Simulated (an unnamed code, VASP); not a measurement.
# Two plane-wave programs on Li2BrF

```
F Br Li
1.0
     1.73538    1.00192    5.46846
    -1.73538    1.00192    5.46846
     0.00000   -2.00384    5.46846
F Br Li
1 1 2
Direct
  0.00000 0.00000 0.00000
  0.50000 0.50000 0.50000
  0.26702 0.26702 0.26702
  0.73298 0.73298 0.73298
```

Alike in both runs: task single point; functional LDA; k mesh 6 × 6 × 6; no spin polarisation.

```csv
,VASP,unnamed code
version,VASP 6.6.1,unnamed code
potentials or method,"VASP PAW LDA potentials, release 64 (F, Br, Li_sv)","plane waves, PAW"
plane-wave cutoff (eV),750,420
occupations,"gaussian, width 0.01 eV",fixed
valence electrons in the cell,20,20
```

The unnamed code gave:

- gap on the k mesh at the Fermi level (eV): 3.13

Q: What did VASP give for the same quantities?

A: gap on the k mesh at the Fermi level (eV): 3.12.

LDA's correlation is that of Perdew and Zunger in VASP and of Perdew and Wang (1992) in the unnamed code.

Time and hardware:

- unnamed code: 3.3 s of wall time on 4 threads of an Arm Neoverse V2, started by `dft run input.yaml --threads 4 --pin off --max-ram 3686MiB --backend cpu --events-out ev --progress --plain --runs-dir out`.

Each run was timed once on a shared host, so it is rough. A run may also have computed things that aren't shown. The unnamed code was a development build. These times show the scale of the cost.
